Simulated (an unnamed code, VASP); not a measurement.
## Al4Ru3: VASP beside the unnamed code

```
Al Ru
1.0
     0.00004   -3.07316    0.00005
     3.07359   -0.00005    0.00003
    -1.53670    1.53656   10.19418
Al Ru
4 3
Cartesian
  0.0001 0.0000 5.9067
  1.5369 -1.5366 4.2874
  0.0001 0.0000 8.7314
  1.5368 -1.5366 1.4630
  1.5369 -1.5366 7.1847
  0.0001 0.0000 3.0095
  0.0000 0.0000 0.0001
```

Change from the starting cell: cell x1, atoms moved at random (sigma 0.1 Å) and cell strained at random (1.5 %), then relaxed without symmetry.

Alike in both runs: functional PBE; k mesh 8 × 8 × 8; occupations gaussian, width 0.2 eV; no spin polarisation.

The unnamed code relaxed the structure, and its values are those at the end. VASP's run is a single point on that final structure, the one shown.

|  | VASP | unnamed code |
| --- | --- | --- |
| version | VASP 6.6.1 | unnamed code |
| potentials or method | VASP PAW PBE potentials, release 64 (Al, Ru_pv) | scalar-relativistic, plane waves, PAW |
| plane-wave cutoff (eV) | 520 | 420 |
| valence electrons in the cell | 54 | 60 |

|  | VASP | unnamed code | unnamed code less VASP |
| --- | --- | --- | --- |
| gap on the k mesh at the Fermi level (eV) | none | none | - |
| pressure (GPa) | -0.1 | 0.0 | +0.05 |
| rms of the force components (eV/Å) | 0.003 | 0.001 | -0.0017 |

A gap of «none» marks a metal or a gap that the smearing closes. With one functional, cell and mesh, what is left measures potentials, basis and numerics. VASP's potentials hold 54 valence electrons a cell and the unnamed code's 60, so a difference there can come from the potentials and not from the codes.

Time and hardware:

- unnamed code: 8.8 min of wall time on 1 thread of an AMD EPYC 7R43 (Zen 3), started by `dft run input.yaml --threads 1 --pin off --max-ram 2560MiB --backend cpu --events-out ev --progress --plain --runs-dir out`.

Each time is that of a single run on a shared host, so it is rough. The unnamed code's time covers its whole relaxation, of 6 steps. The unnamed code was a development build. These times show the scale of the cost.
